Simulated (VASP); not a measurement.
# V (Fd-3m) in VASP: a series of runs

Aim: see how the results for V move with the level of theory and the settings. Levels: LDA, r2SCAN. Tasks: single point.

Program: VASP 6.6.1. These are calculated values, not measurements. Logs are shortened: lines on timing, memory, paths and dates and some standing lists are left out, and cuts for length are marked.

### Step 1. The cell of the first run

The structure is cubic, space group Fd-3m (No. 227). Conventional cell: a = 5.095 Å, b = 5.095 Å, c = 5.095 Å, α = 90.00°, β = 90.00°, γ = 90.00°. Within 2.9 Å of V (site symmetry -43m) lie 4 V at 2.21 Å.

This isn't the form of V at room conditions, which is bcc.

### Step 2. Single point, LDA (16.53 Å³/atom)

File INCAR:

```
PREC     = Accurate       # precision mode
ENCUT    = 500            # plane-wave cutoff, eV
EDIFF    = 1E-6           # SCF threshold, eV
ISMEAR   = -1             # smearing method
SIGMA    = 0.05           # smearing width, eV
LREAL    = False          # projectors in reciprocal space
LASPH    = True           # aspherical terms in the spheres
NELM     = 120            # most SCF steps
ALGO     = Normal         # electronic algorithm
ISIF     = 2              # what is computed and relaxed
LWAVE    = False          # write WAVECAR
LCHARG   = False          # write CHGCAR
NBANDS   = 20             # bands
GGA_COMPAT= False
```

File KPOINTS:

```
Automatic mesh
0
Gamma
  13 13 13
```

File POSCAR:

```
V
1.0
    0.0000000000      2.5472555230      2.5472555230
    2.5472555230      0.0000000000      2.5472555230
    2.5472555230      2.5472555230      0.0000000000
V
2
Direct
   -0.1250000000     -0.1250000000     -0.1250000000
    0.1250000000      0.1250000000      0.1250000000
```

Potentials or basis: VASP PAW LDA potentials, release 64 (V_sv).

On the command line:

```console
> cat potpaw_LDA.64/V_sv/POTCAR > POTCAR
> mpirun -np 1 vasp_std > vasp.out
```

OUTCAR:

```text
PREC = Accurate
   ENCUT = 500
   EDIFF = 1E-6
   ISMEAR = -1
   LREAL = False
   LASPH = True
   NELM = 120
   ISIF = 2

 ion  position               nearest neighbor table
   1  0.875  0.875  0.875-   2 2.21   2 2.21   2 2.21   2 2.21
   2  0.125  0.125  0.125-   1 2.21   1 2.21   1 2.21   1 2.21

  LATTYP: Found a face centered cubic cell.
 ALAT       =     5.0945110460

  Lattice vectors:

 A1 = (   0.0000000000,   2.5472555230,   2.5472555230)
 A2 = (   2.5472555230,   0.0000000000,   2.5472555230)
 A3 = (   2.5472555230,   2.5472555230,   0.0000000000)

Analysis of symmetry for initial positions (statically):
=====================================================================
 Subroutine PRICEL returns:
 Original cell was already a primitive cell.

 Routine SETGRP: Setting up the symmetry group for a
 face centered cubic supercell.

 Subroutine GETGRP returns: Found 48 space group operations
 (whereof 12 operations were pure point group operations)
 out of a pool of 48 trial point group operations.

The static configuration has the point symmetry D_3d.
 The point group associated with its full space group is O_h .

Analysis of symmetry for dynamics (positions and initial velocities):
=====================================================================
 Subroutine PRICEL returns:
 Original cell was already a primitive cell.

 Routine SETGRP: Setting up the symmetry group for a
 face centered cubic supercell.

 Subroutine GETGRP returns: Found 48 space group operations
 (whereof 12 operations were pure point group operations)
 out of a pool of 48 trial point group operations.

The dynamic configuration has the point symmetry D_3d.
 The point group associated with its full space group is O_h .

 Subroutine INISYM returns: Found 48 space group operations
 (whereof 12 operations are pure point group operations),
 and found     1 'primitive' translations

----------------------------------------------------------------------------------------

                                     Primitive cell

  volume of cell :      33.0558

  direct lattice vectors                    reciprocal lattice vectors
     0.000000000  2.547255523  2.547255523    -0.196289691  0.196289691  0.196289691
     2.547255523  0.000000000  2.547255523     0.196289691 -0.196289691  0.196289691
     2.547255523  2.547255523  0.000000000     0.196289691  0.196289691 -0.196289691

[... 78 lines left out ...]
   LNONCOLLINEAR =      F non collinear calculations
   LSORBIT =      F    spin-orbit coupling
   LASPH  =      T    aspherical Exc in radial PAW
   ENCUT  =  500.0 eV  36.75 Ry    6.06 a.u.   6.57  6.57  6.57*2*pi/ulx,y,z
   NELM   =    120;   NELMIN=  2; NELMDL= -5     # of ELM steps
   EDIFF  = 0.1E-05   stopping-criterion for ELM
   LREAL  =      F    real-space projection
   EDIFFG = 0.1E-04   stopping-criterion for IOM
   NSW    =      0    number of steps for IOM
   IBRION =     -1    ionic relax: 0-MD 1-quasi-New 2-CG
   NFREE  =      0    steps in history (QN), initial steepest desc. (CG)
   ISIF   =      2    stress and relaxation
   ISYM   =      2    0-nonsym 1-usesym 2-fastsym
   POTIM  = 0.5000    time-step for ionic-motion
   TEBEG  =    0.0;   TEEND  =   0.0 temperature during run
   PSTRESS=    0.0 pullay stress
   NELECT =      26.0000    total number of electrons
   NUPDOWN=      -1.0000    fix difference up-down
   EMIN   =  10.00;   EMAX   =-10.00  energy-range for DOS
   EFERMI =   0.00;   METHOD = LEGACY
   ISMEAR =    -1;   SIGMA  =   0.05  broadening in eV -4-tet -1-fermi 0-gaus
   EFERMI_NEDOS =   21; number of points for ismear=-14 and -15
   IALGO  =     38    algorithm
   IMIX   =      4    mixing-type and parameters
     AMIX     =   0.40;   BMIX     =  1.00
     AMIX_MAG =   1.60;   BMIX_MAG =  1.00
  volume/ion in A,a.u.               =      16.53       111.54
  Fermi-wavevector in a.u.,A,eV,Ry     =   1.511182  2.855720 31.071230  2.283671
  Thomas-Fermi vector in A             =   2.621273
   LORBIT       =      0    0 simple, 1 ext, 2 COOP (PROOUT), +10 PAW based schemes
   GGA     = CA    functional components
   LHFCALC =     F    Hartree Fock is set to
   AEXX    =    0.0000 exact exchange contribution
   IVDW    =     0    specifies the selected vdW correction
   LEPSILON=     F    determine dielectric tensor
   LRPA    =     F    only Hartree local field effects (RPA)
 non-spin polarized calculation
  energy-cutoff  :      500.00
  volume of cell :       33.06
 maximum number of plane-waves:       872
   NGX = 13   NGY = 13   NGZ = 13

 number of electron      25.9999994 magnetization

 Free energy of the ion-electron system (eV)
  ---------------------------------------------------
  ext. energy  EPLUGINS =         0.00000000
  ---------------------------------------------------
  free energy    TOTEN  =       -15.08151326 eV

  energy without entropy =      -15.05139602  energy(sigma->0) =      -15.06645464

 E-fermi :   7.1879     XC(G=0): -11.7517

 val. band max:        7.1859057811   @ k =   0.1538   0.1538   0.0000
 cond. band min:       7.2064164476   @ k =  -0.2308   0.3846   0.1538
 fundamental gap:      0.0205106665
 Fermi energy:         7.1878661168

 k-point     1 :       0.0000    0.0000    0.0000
  band No.  band energies     occupation
      1     -55.8345      2.00000
      2     -54.8930      2.00000
      3     -30.3263      2.00000
      4     -30.3263      2.00000
      5     -30.3263      2.00000
      6     -29.1776      2.00000
[... 541 lines left out ...]
     19      11.2905      0.00000
     20      12.7201      0.00000

 [... further k-points ...]

------------------------ aborting loop because EDIFF is reached ----------------------------------------

  FORCE on cell =-STRESS in cart. coord.  units (eV):
  Direction    XX          YY          ZZ          XY          YZ          ZX
  --------------------------------------------------------------------------------------
  -------------------------------------------------------------------------------------
  Total        0.1812877      0.1812877      0.1812877     -0.0000000     -0.0000000      0.0000000
  in kB        8.7868132      8.7868132      8.7868132     -0.0000000     -0.0000000      0.0000000
  external PRESSURE =       8.7868132 kB  Pullay stress =       0.0000000 kB

 VOLUME and BASIS-vectors are now :
 -----------------------------------------------------------------------------
  energy-cutoff  :      500.00
  volume of cell :       33.06
      direct lattice vectors                 reciprocal lattice vectors
     0.000000000  2.547255523  2.547255523    -0.196289691  0.196289691  0.196289691
     2.547255523  0.000000000  2.547255523     0.196289691 -0.196289691  0.196289691
     2.547255523  2.547255523  0.000000000     0.196289691  0.196289691 -0.196289691

 POSITION                                       TOTAL-FORCE (eV/Angst)
 -----------------------------------------------------------------------------------
      4.45770      4.45770      4.45770         0.000000      0.000000      0.000000
      0.63681      0.63681      0.63681        -0.000000     -0.000000     -0.000000
 -----------------------------------------------------------------------------------
    total drift:                                0.000000     -0.000000     -0.000000

  FREE ENERGIE OF THE ION-ELECTRON SYSTEM (eV)
  ---------------------------------------------------
  free  energy   TOTEN  =       -15.0815132577 eV

  energy  without entropy=      -15.0513960204  energy(sigma->0) =      -15.06645464
```

Wall time 89 s (1 thread of Intel Xeon 8259CL, shared host); peak memory 0.17 GiB.

What came out:

```
Free energy            : -15.0815 eV
Pressure               : 0.9 GPa
Band gap on the k mesh : zero (bands 13 and 14 overlap by 1.22 eV)
```

Levels at points of the mesh, in eV from the Fermi level:
```tsv
k point	band 11	band 12	band 13	band 14	band 15	band 16
(0.00, 0.00, 0.00)	-1.42	-0.63	-0.63	-0.63	1.67	1.67
```

### Step 3. Single point, r2SCAN

POSCAR is that of step 2.

File INCAR.step1:

```
  PREC = Accurate
  ENCUT = 550
  ISMEAR = -1
  SIGMA = 0.05
  LREAL = F
  LASPH = T
  NELM = 120
  NBANDS = 20
  GGA = PE
  ALGO = Normal
  EDIFF = 1E-5
  LWAVE = T
  LCHARG = F
  GGA_COMPAT = F
```

File INCAR.step2:

```
  PREC = Accurate
  ENCUT = 550
  EDIFF = 1E-6
  ISMEAR = -1
  SIGMA = 0.05
  LREAL = F
  LASPH = T
  NELM = 120
  ALGO = Normal
  ISIF = 2
  LWAVE = F
  LCHARG = F
  METAGGA = R2SCAN
  LMIXTAU = T
  NBANDS = 20
  ISTART = 1
  GGA_COMPAT = F
```

KPOINTS is that of step 2.

Potentials or basis: VASP PAW PBE potentials, release 64 (V_sv).

On the command line:

```console
> cat potpaw_PBE.64/V_sv/POTCAR > POTCAR
> cp INCAR.step1 INCAR
> mpirun -np 1 vasp_std > vasp.out
> cp INCAR.step2 INCAR
> mpirun -np 1 vasp_std > vasp.out
```

It took 6.2 min on 1 thread of Intel Xeon 8259CL, shared host; peak memory 0.19 GiB.

The run converged. Its results:

```
Free energy            : -23.0019 eV
Pressure               : 7.1 GPa
Band gap on the k mesh : zero (bands 13 and 14 overlap by 1.26 eV)
```

Levels at points of the mesh, in eV from the Fermi level:
```csv
k point,band 11,band 12,band 13,band 14,band 15,band 16
"(0.00, 0.00, 0.00)",-1.37,-0.71,-0.71,-0.71,1.76,1.76
```

Caveat: the cell stands under pressure; the PAW data sets were made with another functional, which shifts forces and pressure a little.

(Part 1 of 2 ends here.)

The gap in the log of VASP goes by the Fermi energy; the results here count the filled bands.